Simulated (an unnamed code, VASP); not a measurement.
One calculation of VN, two programs

File INCAR:

```
SYSTEM = VN
PREC = Accurate ; ENCUT = 520
EDIFF = 1E-8 ; ISMEAR = -1
SIGMA = 0.05 ; LREAL = .False.
LASPH = .True. ; NELM = 200
ALGO = Normal ; ISIF = 2
LWAVE = .False. ; LCHARG = .False.
ISPIN = 2 ; MAGMOM = 2 0
LORBIT = 11 ; LMAXMIX = 4
LEFG = .True. ; NBANDS = 20
GGA_COMPAT = .False.
```

Contents of KPOINTS:

```
Automatic mesh
0
Gamma
  19 19 19
  0 0 0
```

POSCAR

```
VN
1.0
    0.0000000000      2.0640000000      2.0640000000
    2.0640000000      0.0000000000      2.0640000000
    2.0640000000      2.0640000000      0.0000000000
V N
1 1
Direct
    0.0000000000      0.0000000000      0.0000000000
    0.5000000000      0.5000000000      0.5000000000
```

Input for the unnamed code:

```yaml
crystal:
  lattice:
    - [0.0, 2.064, 2.064]
    - [2.064, 0.0, 2.064]
    - [2.064, 2.064, 0.0]
  atoms:
    - { symbol: V, position: [0.0, 0.0, 0.0], spin: 2.0 }
    - { symbol: "N", position: [0.5, 0.5, 0.5] }
magnetization:
  spin_polarized: true
kpoints:
  mp_grid: { grid: [19, 19, 19] }
scf:
  occupations: { method: fermi_dirac, width: 0.05 }
hamiltonian:
  xc: lda
  pseudopotentials: { kind: paw }
output:
  forces: true
  stress: true
  populations: true
  efg:
    quadrupole_moments_barn: { V: -0.052, "N": 0.02044 }
    contact_densities: true
```

Alike in both runs: task electric field gradients; functional LDA; k mesh 19 × 19 × 19; occupations fermi-dirac, width 0.05 eV; collinear spin.

|  | VASP | unnamed code |
| --- | --- | --- |
| version | VASP 6.6.1 | unnamed code |
| potentials or method | VASP PAW LDA potentials, release 64 (V_sv, N) | plane-wave PAW, scalar-relativistic |
| plane-wave cutoff (eV) | 520 | 420 |
| valence electrons in the cell | 18 | 18 |

The unnamed code gave:

```
pressure (GPa)           : -20.1
net moment per atom (μB) : 0.00
```

Problem. Estimate VASP's values.

Solution. Pressure (GPa): -19.1; net moment per atom (μB): 0.00.

LDA's correlation is that of Perdew and Zunger in VASP and of Perdew and Wang (1992) in the unnamed code. The unnamed code's warnings: seeded moment not kept.

How long it took:

- unnamed code: 17 s of wall time on 1 thread of an Intel Xeon Platinum 8259CL (Skylake/Cascade Lake), started by `dft run input.yaml --threads 1 --pin off --max-ram 3072MiB --backend cpu --events-out ev --progress --plain --runs-dir out`.

Each time is that of a single run on a shared host, so it is rough. A run may also have computed things that aren't shown. The unnamed code was a development build. These times show the scale of the cost.
